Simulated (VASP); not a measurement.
# Zr3W in VASP: notebook

Runs on Zr3W. Level: PBE. Tasks: single point, relaxation of cell and atoms.

All numbers are computed with VASP 6.6.1; they aren't measurements. Logs are shortened: lines on timing, memory, paths and dates and some standing lists are left out, and cuts for length are marked.

**1. The cell of the first run**

The typed cell holds 4 atoms: a = 4.893 Å, b = 4.893 Å, c = 4.893 Å, α = 109.51°, β = 109.51°, γ = 109.40°.

The cell was generated, and may not be a known phase.

**2. Single point, PBE**

INCAR

```
SYSTEM = Zr3W
PREC = Accurate
ENCUT = 500
EDIFF = 1E-6
ISMEAR = 0
SIGMA = 0.2
LREAL = .False.
LASPH = .True.
NELM = 120
ALGO = Normal
ISIF = 2
LWAVE = .False.
LCHARG = .False.
GGA = PE
NBANDS = 33
GGA_COMPAT = .False.
```

KPOINTS

```
regular mesh
0
Gamma
  6 6 6
  0 0 0
```

POSCAR

```
Zr3W
1.0
   -2.8238959415      2.8238959415      2.8276665721
    2.8238959415     -2.8238959415      2.8276665721
    2.8238959415      2.8238959415     -2.8276665721
Zr W
3 1
Direct
    0.0000000000      0.0000000000      0.0000000000
    0.5000000000      0.0000000000      0.5000000000
    0.0000000000      0.5000000000      0.5000000000
    0.5000000000      0.5000000000      0.0000000000
```

Potentials or basis: VASP PAW PBE potentials, release 64 (Zr_sv, W_sv).

Run with:

```bash
cat potpaw_PBE.64/Zr_sv/POTCAR potpaw_PBE.64/W_sv/POTCAR > POTCAR
mpirun -np 1 vasp_std > vasp.out
```

OUTCAR:

```text
SYSTEM = Zr3W
   PREC = Accurate
   ENCUT = 500
   EDIFF = 1E-6
   ISMEAR = 0
   LREAL = .False.
   LASPH = .True.
   NELM = 120
   ISIF = 2
   GGA = PE

 ion  position               nearest neighbor table
   1  0.000  0.000  0.000-   2 2.82   3 2.82   3 2.82   2 2.82   4 2.83   4 2.83
   2  0.500  0.000  0.500-   1 2.82   4 2.82   4 2.82   1 2.82   3 2.83   3 2.83
   3  0.000  0.500  0.500-   1 2.82   4 2.82   1 2.82   4 2.82   2 2.83   2 2.83
   4  0.500  0.500  0.000-   2 2.82   3 2.82   2 2.82   3 2.82   1 2.83   1 2.83

  LATTYP: Found a body centered tetragonal cell.
 ALAT       =     5.6477918830
 C/A-ratio  =     1.0013352583

  Lattice vectors:

 A1 = (  -2.8238959415,   2.8238959415,   2.8276665721)
 A2 = (   2.8238959415,  -2.8238959415,   2.8276665721)
 A3 = (   2.8238959415,   2.8238959415,  -2.8276665721)

Analysis of symmetry for initial positions (statically):
=====================================================================
 Subroutine PRICEL returns:
 Original cell was already a primitive cell.

 Routine SETGRP: Setting up the symmetry group for a
 body centered tetragonal supercell.

 Subroutine GETGRP returns: Found 16 space group operations
 (whereof 16 operations were pure point group operations)
 out of a pool of 16 trial point group operations.

The static configuration has the point symmetry D_4h.

Analysis of symmetry for dynamics (positions and initial velocities):
=====================================================================
 Subroutine PRICEL returns:
 Original cell was already a primitive cell.

 Routine SETGRP: Setting up the symmetry group for a
 body centered tetragonal supercell.

 Subroutine GETGRP returns: Found 16 space group operations
 (whereof 16 operations were pure point group operations)
 out of a pool of 16 trial point group operations.

The dynamic configuration has the point symmetry D_4h.

 Subroutine INISYM returns: Found 16 space group operations
 (whereof 16 operations are pure point group operations),
 and found     1 'primitive' translations

----------------------------------------------------------------------------------------

                                     Primitive cell

  volume of cell :      90.1956

  direct lattice vectors                    reciprocal lattice vectors
    -2.823895942  2.823895942  2.827666572     0.000000000  0.177060349  0.176824243
     2.823895942 -2.823895942  2.827666572     0.177060349  0.000000000  0.176824243
     2.823895942  2.823895942 -2.827666572     0.177060349  0.177060349  0.000000000

  length of vectors
     4.893309189  4.893309189  4.893309189     0.250234250  0.250234250  0.250401146

  position of ions in fractional coordinates (direct lattice)
     0.000000000  0.000000000  0.000000000
     0.500000000  0.000000000  0.500000000
     0.000000000  0.500000000  0.500000000
     0.500000000  0.500000000  0.000000000

  ion indices of the primitive-cell ions
   primitive index   ion index
                 1           1
                 2           2
                 3           3
                 4           4

----------------------------------------------------------------------------------------

 KPOINTS: regular mesh

Automatic generation of k-mesh.
 Grid dimensions read from file:
 generate k-points for:    6    6    6

 Generating k-lattice:

  Cartesian coordinates                     Fractional coordinates (reciprocal lattice)
     0.000000000  0.029510058  0.029470707     0.166666667  0.000000000  0.000000000
     0.029510058  0.000000000  0.029470707     0.000000000  0.166666667  0.000000000
     0.029510058  0.029510058  0.000000000     0.000000000  0.000000000  0.166666667

  Length of vectors
     0.041705708  0.041705708  0.041733524

  Shift w.r.t. Gamma in fractional coordinates (k-lattice)
     0.000000000  0.000000000  0.000000000

 Subroutine IBZKPT returns following result:
 ===========================================

 Found     30 irreducible k-points:

 Following reciprocal coordinates:
            Coordinates               Weight
  0.000000  0.000000  0.000000      1.000000
  0.166667  0.000000  0.000000      8.000000
  0.333333  0.000000 -0.000000      8.000000
  0.500000  0.000000  0.000000      4.000000
  0.166667  0.166667 -0.000000      8.000000
  0.333333  0.166667 -0.000000     16.000000
[... 16 lines left out ...]
 -0.333333 -0.333333  0.166667      8.000000
 -0.166667 -0.333333  0.166667      8.000000
 [... further k-points ...]
   k-points           NKPTS =     30   k-points in BZ     NKDIM =     30   number of bands    NBANDS=     33
   number of dos      NEDOS =    301   number of ions     NIONS =      4
   total plane-waves  NPLWV =  46656
   dimension x,y,z NGX =    36 NGY =   36 NGZ =   36
   dimension x,y,z NGXF=    72 NGYF=   72 NGZF=   72
   ions per type =               3   1
   NGX,Y,Z   is equivalent  to a cutoff of  12.23, 12.23, 12.23 a.u.
   NGXF,Y,Z  is equivalent  to a cutoff of  24.46, 24.46, 24.46 a.u.
 SYSTEM =  Zr3W
   PREC   = accura    normal or accurate (medium, high low for compatibility)
   ISTART =      0    job   : 0-new  1-cont  2-samecut
   ICHARG =      2    charge: 1-file 2-atom 10-const
   ISPIN  =      1    spin polarized calculation?
   LNONCOLLINEAR =      F non collinear calculations
   LSORBIT =      F    spin-orbit coupling
   LASPH  =      T    aspherical Exc in radial PAW
   ENCUT  =  500.0 eV  36.75 Ry    6.06 a.u.   8.92  8.92  8.92*2*pi/ulx,y,z
   NELM   =    120;   NELMIN=  2; NELMDL= -5     # of ELM steps
   EDIFF  = 0.1E-05   stopping-criterion for ELM
   LREAL  =      F    real-space projection
   EDIFFG = 0.1E-04   stopping-criterion for IOM
   NSW    =      0    number of steps for IOM
   IBRION =     -1    ionic relax: 0-MD 1-quasi-New 2-CG
   NFREE  =      0    steps in history (QN), initial steepest desc. (CG)
   ISIF   =      2    stress and relaxation
   ISYM   =      2    0-nonsym 1-usesym 2-fastsym
   POTIM  = 0.5000    time-step for ionic-motion
   TEBEG  =    0.0;   TEEND  =   0.0 temperature during run
   PSTRESS=    0.0 pullay stress
   NELECT =      50.0000    total number of electrons
   NUPDOWN=      -1.0000    fix difference up-down
   EMIN   =  10.00;   EMAX   =-10.00  energy-range for DOS
   EFERMI =   0.00;   METHOD = LEGACY
   ISMEAR =     0;   SIGMA  =   0.20  broadening in eV -4-tet -1-fermi 0-gaus
   EFERMI_NEDOS =   21; number of points for ismear=-14 and -15
   IALGO  =     38    algorithm
   IMIX   =      4    mixing-type and parameters
     AMIX     =   0.40;   BMIX     =  1.00
     AMIX_MAG =   1.60;   BMIX_MAG =  1.00
  volume/ion in A,a.u.               =      22.55       152.17
  Fermi-wavevector in a.u.,A,eV,Ry     =   1.344837  2.541373 24.607313  1.808587
  Thomas-Fermi vector in A             =   2.472798
   LORBIT       =      0    0 simple, 1 ext, 2 COOP (PROOUT), +10 PAW based schemes
   GGA     = PE    functional components
   LHFCALC =     F    Hartree Fock is set to
   AEXX    =    0.0000 exact exchange contribution
   IVDW    =     0    specifies the selected vdW correction
   LEPSILON=     F    determine dielectric tensor
   LRPA    =     F    only Hartree local field effects (RPA)
 non-spin polarized calculation
 Gauss-broadening in eV      SIGMA  =   0.20
  energy-cutoff  :      500.00
  volume of cell :       90.20
 maximum number of plane-waves:      2330
   NGX = 17   NGY = 17   NGZ = 17

 number of electron      50.0000004 magnetization

 Free energy of the ion-electron system (eV)
  ---------------------------------------------------
  ext. energy  EPLUGINS =         0.00000000
  ---------------------------------------------------
  free energy    TOTEN  =       -34.30239047 eV

  energy without entropy =      -34.17789365  energy(sigma->0) =      -34.24014206

 E-fermi :   8.3246     XC(G=0): -11.2407

 val. band max:        8.3021662933   @ k =   0.3333   0.0000  -0.0000
 cond. band min:       8.3293690661   @ k =  -0.3333   0.3333   0.3333
 fundamental gap:      0.0272027729
 Fermi energy:         8.3246205109

 k-point     1 :       0.0000    0.0000    0.0000
  band No.  band energies     occupation
      1     -65.0053      2.00000
      2     -40.1627      2.00000
      3     -39.8702      2.00000
      4     -39.8690      2.00000
      5     -29.2431      2.00000
      6     -29.2431      2.00000
[... 25 lines left out ...]
     32      13.0832      0.00000
     33      13.0908      0.00000

 k-point     2 :       0.1667    0.0000    0.0000
  band No.  band energies     occupation
      1     -65.0053      2.00000
      2     -40.1458      2.00000
      3     -39.8876      2.00000
      4     -39.8704      2.00000
      5     -29.2432      2.00000
      6     -29.2397      2.00000
[... 25 lines left out ...]
     32      12.4438      0.00000
     33      12.5723      0.00000

 k-point     3 :       0.3333    0.0000   -0.0000
  band No.  band energies     occupation
      1     -65.0053      2.00000
      2     -40.1018      2.00000
      3     -39.9330      2.00000
      4     -39.8727      2.00000
      5     -29.2434      2.00000
      6     -29.2330      2.00000
[... 25 lines left out ...]
     32      11.6691      0.00000
     33      11.8249      0.00000

 k-point     4 :       0.5000    0.0000    0.0000
  band No.  band energies     occupation
      1     -65.0052      2.00000
      2     -40.0662      2.00000
      3     -39.9692      2.00000
      4     -39.8738      2.00000
      5     -29.2436      2.00000
      6     -29.2297      2.00000
[... 673 lines left out ...]
     32      11.4068      0.00000
     33      11.4765      0.00000

 k-point    23 :      -0.3333   -0.3333    0.1667
  band No.  band energies     occupation
      1     -65.0052      2.00000
      2     -40.0649      2.00000
      3     -40.0143      2.00000
      4     -39.8270      2.00000
      5     -29.2405      2.00000
      6     -29.2404      2.00000
[... 25 lines left out ...]
     32      11.4282      0.00000
     33      12.2318      0.00000

 k-point    24 :      -0.1667   -0.3333    0.1667
  band No.  band energies     occupation
      1     -65.0053      2.00000
      2     -40.0971      2.00000
      3     -39.9667      2.00000
      4     -39.8426      2.00000
      5     -29.2437      2.00000
      6     -29.2402      2.00000
[... 25 lines left out ...]
     32      11.4836      0.00000
     33      11.8860      0.00000

 [... further k-points ...]

------------------------ aborting loop because EDIFF is reached ----------------------------------------

  FORCE on cell =-STRESS in cart. coord.  units (eV):
  Direction    XX          YY          ZZ          XY          YZ          ZX
  --------------------------------------------------------------------------------------
  -------------------------------------------------------------------------------------
  Total        0.2964594      0.2964594      0.1777529      0.0000000      0.0000000      0.0000000
  in kB        5.2661130      5.2661130      3.1574884      0.0000000      0.0000000      0.0000000
  external PRESSURE =       4.5632381 kB  Pullay stress =       0.0000000 kB

 VOLUME and BASIS-vectors are now :
 -----------------------------------------------------------------------------
  energy-cutoff  :      500.00
  volume of cell :       90.20
      direct lattice vectors                 reciprocal lattice vectors
    -2.823895942  2.823895942  2.827666572     0.000000000  0.177060349  0.176824243
     2.823895942 -2.823895942  2.827666572     0.177060349  0.000000000  0.176824243
     2.823895942  2.823895942 -2.827666572     0.177060349  0.177060349  0.000000000

 POSITION                                       TOTAL-FORCE (eV/Angst)
 -----------------------------------------------------------------------------------
      0.00000      0.00000      0.00000         0.000000     -0.000000     -0.000000
      0.00000      2.82390      0.00000         0.000000      0.000000     -0.000000
      2.82390      0.00000      0.00000        -0.000000     -0.000000      0.000000
      0.00000      0.00000      2.82767         0.000000      0.000000     -0.000000
 -----------------------------------------------------------------------------------
    total drift:                                0.000000      0.000000     -0.000000

  FREE ENERGIE OF THE ION-ELECTRON SYSTEM (eV)
  ---------------------------------------------------
  free  energy   TOTEN  =       -34.3023904654 eV

  energy  without entropy=      -34.1778936516  energy(sigma->0) =      -34.24014206
```

Run time: 78 s. Hardware: 1 thread of Intel Xeon 8259CL, shared host; peak memory 0.24 GiB.

Results:

* Free energy: -34.3024 eV
* Pressure: 0.5 GPa
* Band gap on the k mesh: zero (bands 25 and 26 overlap by 1.38 eV)

Stress tensor (GPa, compression positive):
```
0.53 0.00 0.00
0.00 0.53 0.00
0.00 0.00 0.32
```

Levels at points of the mesh, in eV from the Fermi level:
```csv
k point,band 23,band 24,band 25,band 26,band 27,band 28
"(0.00, 0.00, 0.00)",-0.81,-0.58,-0.57,2.50,2.50,2.50
"(0.50, 0.00, 0.00)",-0.56,-0.14,0.06,0.20,0.40,0.92
"(0.50, 0.50, 0.00)",-0.55,-0.15,0.07,0.21,0.39,0.92
"(0.50, 0.50, 0.50)",-1.29,-1.29,-1.01,0.42,0.43,0.43
```

Caveat: spin-orbit coupling is left out, which moves the levels of the heavy elements.

(Part 1 of 2 ends here.)

The gap in the log of VASP goes by the Fermi energy; the results here count the filled bands.